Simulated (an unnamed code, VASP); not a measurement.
Tl2Br in VASP and in the unnamed code

```xyz
6
Lattice="0.0000 4.6168 4.6168 4.6168 0.0000 4.6168 4.6168 4.6168 0.0000" Properties=species:S:1:pos:R:3 pbc="T T T"
Tl    5.7710    5.7710    5.7710
Tl    5.7710    3.4626    3.4626
Tl    3.4626    3.4626    5.7710
Tl    3.4626    5.7710    3.4626
Br    0.0000    0.0000    0.0000
Br    2.3084    2.3084    2.3084
```

Alike in both runs: functional r2SCAN; k mesh 8 × 8 × 8; occupations gaussian, width 0.1 eV; no spin polarisation.

The unnamed code relaxed the structure, and its values are those at the end. VASP's run is a single point on that final structure, the one shown.

|  | VASP | unnamed code |
| --- | --- | --- |
| version | VASP 6.6.1 | unnamed code |
| potentials or method | VASP PAW PBE potentials, release 64 (Tl_d, Br) | scalar-relativistic, plane waves, PAW |
| plane-wave cutoff (eV) | 520 | 500 |
| valence electrons in the cell | 66 | 66 |

|  | VASP | unnamed code | unnamed code less VASP |
| --- | --- | --- | --- |
| gap on the k mesh at the Fermi level (eV) | none | none | - |
| pressure (GPa) | 0.0 | 0.0 | +0.03 |

VASP's potentials were made for PBE, not for r2SCAN. A gap of «none» marks a metal or a gap that the smearing closes. The functional is the same, so the differences come from potentials, cutoffs and numerics.

Neither program's run includes spin-orbit coupling.

How long it took:

|  | VASP | unnamed code |
| --- | --- | --- |
| wall time | not given | 59 s |
| run on | 1 core | 1 thread |
| processor | Intel Xeon 8259CL | Arm Neoverse V1 |
| launch command | `mpirun -np 1 vasp_std > vasp.out` | `dft run input.yaml --threads 1 --pin off --max-ram 2560MiB --backend cpu --events-out ev --progress --plain --runs-dir out` |

Each run was timed once on a host shared with other jobs, which can slow it. The unnamed code's time covers its whole relaxation, of 2 steps. The unnamed code was a development build.
